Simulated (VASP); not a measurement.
# CrNCl (P-6m2) in VASP: a series of runs

Runs on CrNCl. Level: PBE. Tasks: single point.

All numbers are computed with VASP 6.6.1; they aren't measurements. Logs are shortened: lines on timing, memory, paths and dates and some standing lists are left out, and cuts for length are marked.

## 1. The cell of the first run

The structure is hexagonal, space group P-6m2 (No. 187). The conventional cell has a = 3.778 Å, b = 3.778 Å, c = 3.704 Å, α = 90.00°, β = 90.00°, γ = 120.00°. Cr (site symmetry -6m2) has 3 N at 2.18 Å and 6 Cl at 2.86 Å within 2.9 Å. N (site symmetry -6m2) has 3 Cr at 2.18 Å and 6 Cl at 2.86 Å within 2.9 Å. Cl (site symmetry -6m2) has 6 N at 2.86 Å and 6 Cr at 2.86 Å and 8 Cl at 3.70 to 3.78 Å within 3.8 Å.

The cell was generated, and may not be a known phase.

## 2. Single point, PBE, collinear spin, ferromagnetic start

The input, INCAR:

```
SYSTEM = CrNCl
ALGO = Normal
EDIFF = 1E-6
ENCUT = 700
GGA = PE
GGA_COMPAT = .FALSE.
ISIF = 2
ISMEAR = 0
ISPIN = 2
LASPH = .TRUE.
LCHARG = .FALSE.
LMAXMIX = 4
LORBIT = 11
LREAL = .FALSE.
LWAVE = .FALSE.
MAGMOM = 3 0 0
NBANDS = 24
NELM = 200
PREC = Accurate
SIGMA = 0.1
```

The input, KPOINTS:

```
k-points
0
G
  6 6 6
  0 0 0
```

The input, POSCAR:

```
CrNCl
1.0
    3.7779928800      0.0000000000      0.0000000000
   -1.8889964400      3.2718378100      0.0000000000
    0.0000000000      0.0000000000      3.7040724900
Cr N Cl
1 1 1
Direct
    0.3333333300      0.6666666700      0.5000000000
    0.0000000000      0.0000000000      0.5000000000
    0.6666666700      0.3333333300      0.0000000000
```

Potentials or basis: VASP PAW PBE potentials, release 64 (Cr_sv, N, Cl).

Run with:

```console
$ cat potpaw_PBE.64/Cr_sv/POTCAR potpaw_PBE.64/N/POTCAR potpaw_PBE.64/Cl/POTCAR > POTCAR
$ mpirun -np 1 vasp_std > vasp.out
```

OUTCAR:

```text
SYSTEM = CrNCl
   EDIFF = 1E-6
   ENCUT = 700
   GGA = PE
   ISIF = 2
   ISMEAR = 0
   ISPIN = 2
   LASPH = .TRUE.
   LORBIT = 11
   LREAL = .FALSE.
   NELM = 200
   PREC = Accurate

 ion  position               nearest neighbor table
   1  0.333  0.667  0.500-   2 2.18   2 2.18   2 2.18
   2  0.000  0.000  0.500-   1 2.18   1 2.18   1 2.18
   3  0.667  0.333  0.000-

  LATTYP: Found a hexagonal cell.
 ALAT       =     3.7779928800
 C/A-ratio  =     0.9804339520

  Lattice vectors:

 A1 = (   3.7779928800,   0.0000000000,   0.0000000000)
 A2 = (  -1.8889964400,   3.2718378100,   0.0000000000)
 A3 = (   0.0000000000,   0.0000000000,   3.7040724900)

Analysis of symmetry for initial positions (statically):
=====================================================================
 Subroutine PRICEL returns:
 Original cell was already a primitive cell.

 Routine SETGRP: Setting up the symmetry group for a
 hexagonal supercell.

 Subroutine GETGRP returns: Found 12 space group operations
 (whereof 12 operations were pure point group operations)
 out of a pool of 24 trial point group operations.

The static configuration has the point symmetry D_3h.

Analysis of symmetry for dynamics (positions and initial velocities):
=====================================================================
 Subroutine PRICEL returns:
 Original cell was already a primitive cell.

 Routine SETGRP: Setting up the symmetry group for a
 hexagonal supercell.

 Subroutine GETGRP returns: Found 12 space group operations
 (whereof 12 operations were pure point group operations)
 out of a pool of 24 trial point group operations.

The dynamic configuration has the point symmetry D_3h.

Analysis of structural, dynamic, and magnetic symmetry:
=====================================================================
 Subroutine PRICEL returns:
 Original cell was already a primitive cell.

 Routine SETGRP: Setting up the symmetry group for a
 hexagonal supercell.

 Subroutine GETGRP returns: Found 12 space group operations
 (whereof 12 operations were pure point group operations)
 out of a pool of 24 trial point group operations.

The overall configuration has the point symmetry D_3h.

 Subroutine INISYM returns: Found 12 space group operations
 (whereof 12 operations are pure point group operations),
 and found     1 'primitive' translations

----------------------------------------------------------------------------------------

                                     Primitive cell

  volume of cell :      45.7860

  direct lattice vectors                    reciprocal lattice vectors
     3.777992880  0.000000000  0.000000000     0.264690811  0.152819311  0.000000000
    -1.888996440  3.271837810  0.000000000     0.000000000  0.305638622  0.000000000
     0.000000000  0.000000000  3.704072490     0.000000000  0.000000000  0.269973118

  length of vectors
     3.777992880  3.777992881  3.704072490     0.305638622  0.305638622  0.269973118

  position of ions in fractional coordinates (direct lattice)
     0.333333330  0.666666670  0.500000000
     0.000000000  0.000000000  0.500000000
     0.666666670  0.333333330  0.000000000

  ion indices of the primitive-cell ions
   primitive index   ion index
                 1           1
                 2           2
                 3           3

----------------------------------------------------------------------------------------

 KPOINTS: k-points

Automatic generation of k-mesh.
 Grid dimensions read from file:
 generate k-points for:    6    6    6

 Generating k-lattice:

  Cartesian coordinates                     Fractional coordinates (reciprocal lattice)
     0.044115135  0.025469885  0.000000000     0.166666667  0.000000000  0.000000000
     0.000000000  0.050939770  0.000000000     0.000000000  0.166666667  0.000000000
     0.000000000  0.000000000  0.044995520     0.000000000  0.000000000  0.166666667

  Length of vectors
     0.050939770  0.050939770  0.044995520

  Shift w.r.t. Gamma in fractional coordinates (k-lattice)
     0.000000000  0.000000000  0.000000000

 Subroutine IBZKPT returns following result:
 ===========================================

 Found     28 irreducible k-points:

 Following reciprocal coordinates:
            Coordinates               Weight
  0.000000  0.000000  0.000000      1.000000
  0.166667 -0.000000  0.000000      6.000000
  0.333333  0.000000  0.000000      6.000000
  0.500000  0.000000  0.000000      3.000000
  0.166667  0.166667  0.000000      6.000000
  0.333333  0.166667  0.000000     12.000000
[... 16 lines left out ...]
  0.166667 -0.000000  0.500000      6.000000
  0.333333  0.000000  0.500000      6.000000
 [... further k-points ...]
   k-points           NKPTS =     28   k-points in BZ     NKDIM =     28   number of bands    NBANDS=     24
   number of dos      NEDOS =    301   number of ions     NIONS =      3
   total plane-waves  NPLWV =  41472
   dimension x,y,z NGX =    36 NGY =   36 NGZ =   32
   dimension x,y,z NGXF=    72 NGYF=   72 NGZF=   64
   ions per type =               1   1   1
   NGX,Y,Z   is equivalent  to a cutoff of  15.84, 15.84, 14.36 a.u.
   NGXF,Y,Z  is equivalent  to a cutoff of  31.68, 31.68, 28.72 a.u.
 SYSTEM =  CrNCl
   PREC   = accura    normal or accurate (medium, high low for compatibility)
   ISTART =      0    job   : 0-new  1-cont  2-samecut
   ICHARG =      2    charge: 1-file 2-atom 10-const
   ISPIN  =      2    spin polarized calculation?
   LNONCOLLINEAR =      F non collinear calculations
   LSORBIT =      F    spin-orbit coupling
   LASPH  =      T    aspherical Exc in radial PAW
   ENCUT  =  700.0 eV  51.45 Ry    7.17 a.u.   8.15  8.15  7.99*2*pi/ulx,y,z
   NELM   =    200;   NELMIN=  2; NELMDL= -5     # of ELM steps
   EDIFF  = 0.1E-05   stopping-criterion for ELM
   LREAL  =      F    real-space projection
   EDIFFG = 0.1E-04   stopping-criterion for IOM
   NSW    =      0    number of steps for IOM
   IBRION =     -1    ionic relax: 0-MD 1-quasi-New 2-CG
   NFREE  =      0    steps in history (QN), initial steepest desc. (CG)
   ISIF   =      2    stress and relaxation
   ISYM   =      2    0-nonsym 1-usesym 2-fastsym
   POTIM  = 0.5000    time-step for ionic-motion
   TEBEG  =    0.0;   TEEND  =   0.0 temperature during run
   PSTRESS=    0.0 pullay stress
   NELECT =      26.0000    total number of electrons
   NUPDOWN=      -1.0000    fix difference up-down
   EMIN   =  10.00;   EMAX   =-10.00  energy-range for DOS
   EFERMI =   0.00;   METHOD = LEGACY
   ISMEAR =     0;   SIGMA  =   0.10  broadening in eV -4-tet -1-fermi 0-gaus
   EFERMI_NEDOS =   21; number of points for ismear=-14 and -15
   IALGO  =     38    algorithm
   IMIX   =      4    mixing-type and parameters
     AMIX     =   0.40;   BMIX     =  1.00
     AMIX_MAG =   1.60;   BMIX_MAG =  1.00
  volume/ion in A,a.u.               =      15.26       102.99
  Fermi-wavevector in a.u.,A,eV,Ry     =   1.355674  2.561852 25.005481  1.837851
  Thomas-Fermi vector in A             =   2.482741
   LORBIT       =     11    0 simple, 1 ext, 2 COOP (PROOUT), +10 PAW based schemes
   GGA     = PE    functional components
   LHFCALC =     F    Hartree Fock is set to
   AEXX    =    0.0000 exact exchange contribution
   IVDW    =     0    specifies the selected vdW correction
   LEPSILON=     F    determine dielectric tensor
   LRPA    =     F    only Hartree local field effects (RPA)
 spin polarized calculation
 Gauss-broadening in eV      SIGMA  =   0.10
  energy-cutoff  :      700.00
  volume of cell :       45.79
 maximum number of plane-waves:      1938
 NGX is ok and might be reduce to    36

 number of electron      26.0000012 magnetization       1.9997804

 Free energy of the ion-electron system (eV)
  ---------------------------------------------------
  ext. energy  EPLUGINS =         0.00000000
  ---------------------------------------------------
  free energy    TOTEN  =       -18.43405957 eV

  energy without entropy =      -18.42715535  energy(sigma->0) =      -18.43060746

 E-fermi :   5.6134     XC(G=0): -10.5762

 val. band max:        5.6069540177   @ k =   0.3333   0.1667   0.5000
 cond. band min:       5.6365693060   @ k =   0.3333   0.3333   0.5000
 fundamental gap:      0.0296152882
 Fermi energy:         5.6134393159

 spin component 1

 k-point     1 :       0.0000    0.0000    0.0000
  band No.  band energies     occupation
      1     -67.2756      1.00000
      2     -38.5971      1.00000
      3     -38.5903      1.00000
      4     -38.5903      1.00000
      5     -10.3789      1.00000
      6      -5.9221      1.00000
[... 16 lines left out ...]
     23      18.8133      0.00000
     24      19.1848      0.00000
[... 598 lines left out ...]
      2     -38.6032      1.00000
      3     -38.5977      1.00000
      4     -38.5917      1.00000
      5      -9.5367      1.00000
      6      -6.4225      1.00000
[... 16 lines left out ...]
     23      18.3078      0.00000
     24      21.5337      0.00000

 [... further k-points ...]

 spin component 2

 k-point     1 :       0.0000    0.0000    0.0000
  band No.  band energies     occupation
      1     -63.9463      1.00000
      2     -35.4647      1.00000
      3     -35.4647      1.00000
      4     -35.0086      1.00000
      5     -10.6949      1.00000
      6      -7.3364      1.00000
[... 16 lines left out ...]
     23      18.8029      0.00000
     24      20.3055      0.00000
[... 598 lines left out ...]
      2     -35.4751      1.00000
      3     -35.4667      1.00000
      4     -35.0158      1.00000
      5      -9.6926      1.00000
      6      -8.0076      1.00000
[... 16 lines left out ...]
     23      18.4616      0.00000
     24      21.4785      0.00000

 [... further k-points ...]

------------------------ aborting loop because EDIFF is reached ----------------------------------------

  FORCE on cell =-STRESS in cart. coord.  units (eV):
  Direction    XX          YY          ZZ          XY          YZ          ZX
  --------------------------------------------------------------------------------------
  -------------------------------------------------------------------------------------
  Total       -6.1182011     -6.1182011      1.9463315      0.0000000      0.0000000      0.0000000
  in kB     -214.0927466   -214.0927467     68.1075122      0.0000000      0.0000000      0.0000000
  external PRESSURE =    -120.0259937 kB  Pullay stress =       0.0000000 kB

 VOLUME and BASIS-vectors are now :
 -----------------------------------------------------------------------------
  energy-cutoff  :      700.00
  volume of cell :       45.79
      direct lattice vectors                 reciprocal lattice vectors
     3.777992880  0.000000000  0.000000000     0.264690811  0.152819311  0.000000000
    -1.888996440  3.271837810  0.000000000     0.000000000  0.305638622  0.000000000
     0.000000000  0.000000000  3.704072490     0.000000000  0.000000000  0.269973118

 POSITION                                       TOTAL-FORCE (eV/Angst)
 -----------------------------------------------------------------------------------
     -0.00000      2.18123      1.85204        -0.000000      0.000000      0.000000
      0.00000      0.00000      1.85204         0.000000     -0.000000      0.000000
      1.88900      1.09061      0.00000         0.000000     -0.000000      0.000000
 -----------------------------------------------------------------------------------
    total drift:                                0.000058     -0.000033      0.000000

  FREE ENERGIE OF THE ION-ELECTRON SYSTEM (eV)
  ---------------------------------------------------
  free  energy   TOTEN  =       -18.4340595672 eV

  energy  without entropy=      -18.4271553452  energy(sigma->0) =      -18.43060746

 total charge

# of ion       s       p       d       tot
------------------------------------------
    1        2.084   5.955   3.565  11.604
    2        1.304   2.157   0.000   3.461
    3        1.622   3.449   0.000   5.071
--------------------------------------------------
tot          5.011  11.561   3.565  20.137

 magnetization (x)

# of ion       s       p       d       tot
------------------------------------------
    1        0.013   0.006   2.901   2.920
    2       -0.018  -0.840   0.000  -0.858
    3        0.003  -0.140   0.000  -0.137
--------------------------------------------------
tot         -0.002  -0.974   2.901   1.925
```

It took 1.8 min on 1 thread of Intel Xeon Platinum 8488C (Sapphire Rapids), shared host; peak memory 0.26 GiB.

What came out:

```
Free energy                                           : -18.4341 eV
Pressure                                              : -12.0 GPa
Band gap on the k mesh                                : zero (filled and empty bands overlap)
Net moment                                            : 2.00 μB per cell
Site moments                                          : Cr +2.92; N -0.86; Cl -0.14 μB
Valence electrons inside the program's atomic spheres : Cr 11.60; N 3.46; Cl 5.07
```

Caveat: the stress differs along the axes, from -21 to 7 GPa; a cell with one magnetic atom can't hold antiferromagnetic order, which such compounds often take.

## 3. Single point, PBE, collinear spin, ferrimagnetic start

This run uses another cell than the first one, of 14.08 Å³/atom.

The input, INCAR:

```
ALGO     = Normal         # electronic algorithm
EDIFF    = 1E-6           # SCF threshold, eV
ENCUT    = 520            # plane-wave cutoff, eV
GGA      = PE             # functional
ISIF     = 2              # what is computed and relaxed
ISMEAR   = 0              # smearing method
ISPIN    = 2              # spin polarisation
LASPH    = T              # aspherical terms in the spheres
LCHARG   = F              # write CHGCAR
LMAXMIX  = 4              # l up to which the mixer works
LORBIT   = 11             # projections on sites
LREAL    = F              # projectors in reciprocal space
LWAVE    = F              # write WAVECAR
MAGMOM   = 2.02 -0.41 0   # initial moments
NBANDS   = 23             # bands
NELM     = 150            # most SCF steps
PREC     = Accurate       # precision mode
SIGMA    = 0.1            # smearing width, eV
```

The input, KPOINTS:

```
k-points
0
Gamma
  18 18 10
```

The input, POSCAR:

```
CrNCl
1.0
    3.2196130796      0.0000000000      0.0000000000
   -1.6098065398      2.7882667173      0.0000000000
    0.0000000000      0.0000000000      4.7067124532
Cr N Cl
1 1 1
Direct
    0.3333333333      0.6666666667      0.5000000000
    0.0000000000      0.0000000000      0.5000000000
    0.6666666667      0.3333333333      0.0000000000
```

Potentials or basis: VASP PAW PBE potentials, release 64 (Cr_pv, N, Cl).

Run with:

```console
$ cat potpaw_PBE.64/Cr_pv/POTCAR potpaw_PBE.64/N/POTCAR potpaw_PBE.64/Cl/POTCAR > POTCAR
$ mpirun -np 1 vasp_std > vasp.out
```

It took 9.5 min on 1 thread of Intel Xeon 8481C, shared host; peak memory 0.42 GiB.

Results (log left out):

```yaml
Free_energy: -19.9235 eV
Pressure: 0.2 GPa
Net_moment: 1.89 μB per cell
Site_moments: Cr +2.24; N -0.37; Cl -0.01 μB
Valence_electrons_inside_the_program's_atomic_spheres: Cr 10.80; N 3.70; Cl 5.09
```

Stress tensor (GPa, compression positive):
```
 0.37  0.00  0.00
 0.00  0.37  0.00
 0.00  0.00 -0.23
```

Levels at points of the mesh, in eV from the Fermi level:
Spin up:
```tsv
k point	band 9	band 10	band 11	band 12	band 13	band 14	band 15	band 16	band 17	band 18
(0.00, 0.00, 0.00)	-1.24	-1.24	-0.89	-0.29	-0.29	0.47	4.32	4.32	5.15	5.34
(0.50, 0.00, 0.00)	-3.81	-1.80	-1.46	-1.28	-1.15	0.58	1.12	1.42	5.18	7.54
(0.00, 0.00, 0.50)	-2.00	-1.42	-1.42	-0.13	-0.13	0.01	4.34	4.34	5.18	7.77
(0.50, 0.00, 0.50)	-2.70	-2.46	-2.16	-0.35	-0.32	-0.02	0.78	1.57	5.18	7.69
```
Spin down:
```
           k point  band 7  band 8  band 9  band 10  band 11  band 12  band 13  band 14  band 15  band 16
(0.00, 0.00, 0.00)   -5.26   -5.26   -0.29    -0.29    -0.23     1.14     1.24     1.24     5.34     5.34
(0.50, 0.00, 0.00)   -4.46   -4.21   -3.64    -2.01    -1.13     0.57     0.93     2.22     2.28     2.95
(0.00, 0.00, 0.50)   -5.23   -3.70   -2.75    -0.46    -0.46     1.37     1.37     1.80     5.35     5.35
(0.50, 0.00, 0.50)   -5.22   -3.54   -2.33    -1.96    -1.51     1.16     1.46     1.48     2.08     2.61
```

Caveat: a cell with one magnetic atom can't hold antiferromagnetic order, which such compounds often take. With open d or f shells a metallic result of PBE can be an artefact of self-interaction; +U or a hybrid may open a gap.

The gap in the log of VASP goes by the Fermi energy; the results here count the filled bands.